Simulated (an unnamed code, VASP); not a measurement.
## One calculation of Li4C, two programs

```
Li C
1.0
     3.81531    0.00000    0.00000
     0.00000    3.81531    0.00000
     0.00000    0.00000    7.43572
Li C
8 2
Direct
  0.50000 0.00000 0.94445
  0.00000 0.50000 0.44011
  0.50000 0.00000 0.55989
  0.00000 0.50000 0.05555
  0.50000 0.50000 0.71758
  0.00000 0.00000 0.24748
  0.00000 0.00000 0.75252
  0.50000 0.50000 0.28242
  0.50000 0.00000 0.79159
  0.00000 0.50000 0.20841
```

Alike in both runs: task relaxation of cell and atoms; functional PBE; k mesh 4 × 4 × 4; occupations gaussian, width 0.1 eV; no spin polarisation.

|  | VASP | unnamed code |
| --- | --- | --- |
| version | VASP 6.6.1 | unnamed code |
| potentials or method | VASP PAW PBE potentials, release 64 (Li_sv, C), cutoff 600 eV | scalar-relativistic, plane waves, PAW |
| valence electrons in the cell | 32 | 32 |

|  | VASP | unnamed code | unnamed code less VASP |
| --- | --- | --- | --- |
| gap on the k mesh at the Fermi level, each at its own relaxed structure (eV) | none | none | - |
| relaxed volume (Å³/atom) | 13.41 | 13.32 | -0.087 |
| relaxed length of the cell vector where the two differ most in proportion (Å) | 4.108 | 4.098 | -0.0099 |

A gap of «none» marks a metal or a gap that the smearing closes.

The k mesh is coarse, so the values compare programs but aren't converged. Noted on VASP's run: the cutoff is under 1.25 times that of the potentials, so the pressure is a little rough; the volume moved by over 15 %.

Time and hardware:

- unnamed code: 74 s of wall time on 1 thread of an Intel Xeon at 2.5 GHz (Skylake/Cascade Lake), started by `dft run input.yaml --threads 1 --pin off --max-ram 2560MiB --backend cpu --events-out ev --progress --plain --runs-dir out`.

Each time is that of a single run on a host shared with other jobs, which can slow it. The unnamed code's time covers its whole relaxation, of 8 steps. The unnamed code was a development build.
